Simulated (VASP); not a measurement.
# Na: electric field gradients with PBEsol

Crystal: Na.

```
CELL_PARAMETERS angstrom
3.76700 0.00000 0.00000
-1.88350 3.26232 0.00000
0.00000 0.00000 6.27708
ATOMIC_POSITIONS crystal
Na 0.33333 0.66667 0.25000
Na 0.66667 0.33333 0.75000
```

This cell differs from its parent crystal: zz strain of +2 %.

```json
{
 "Program": "VASP 6.6.1",
 "Task": "electric field gradients",
 "Functional": "PBEsol",
 "Potentials or basis": "VASP PAW PBE potentials, release 64 (Na_pv)",
 "Cutoff": "400 eV",
 "k mesh": "13 × 13 × 7",
 "Occupations": "fermi-dirac, width 0.05 eV",
 "Spin": "no spin polarisation",
 "Dipole correction": "no",
 "Further INCAR settings": "ALGO = Normal; EDIFF = 1e-08; NBANDS = 14"
}
```

The pressure is -0.6 GPa, the band gap on the k mesh is zero (bands 7 and 8 overlap by 3.36 eV) and the largest electric field gradient by atom is Na -0.4 V/Å².

Levels at points of the mesh, in eV from the Fermi level:
```tsv
k point	band 3	band 4	band 5	band 6	band 7	band 8	band 9	band 10	band 11	band 12
(0.00, 0.00, 0.00)	-24.81	-24.81	-24.81	-24.81	-3.19	0.46	0.81	9.92	9.92	10.21
```

Electric field gradients, principal values (V/Å²):
```tsv
atom	least	middle	greatest (by size)
1 Na	0.215	0.220	-0.435
2 Na	0.215	0.220	-0.435
```

Run time: 59 s on 1 thread of Intel Xeon 8481C, with other jobs on the host, peak memory 0.19 GiB.

Caveat: the cell differs from its parent crystal (zz strain of +2 %); without QUAD_EFG the Cq values of the log hold for a quadrupole moment of 1 mb, not for the nuclei; the PAW data sets were made with another functional, which shifts forces and pressure a little.
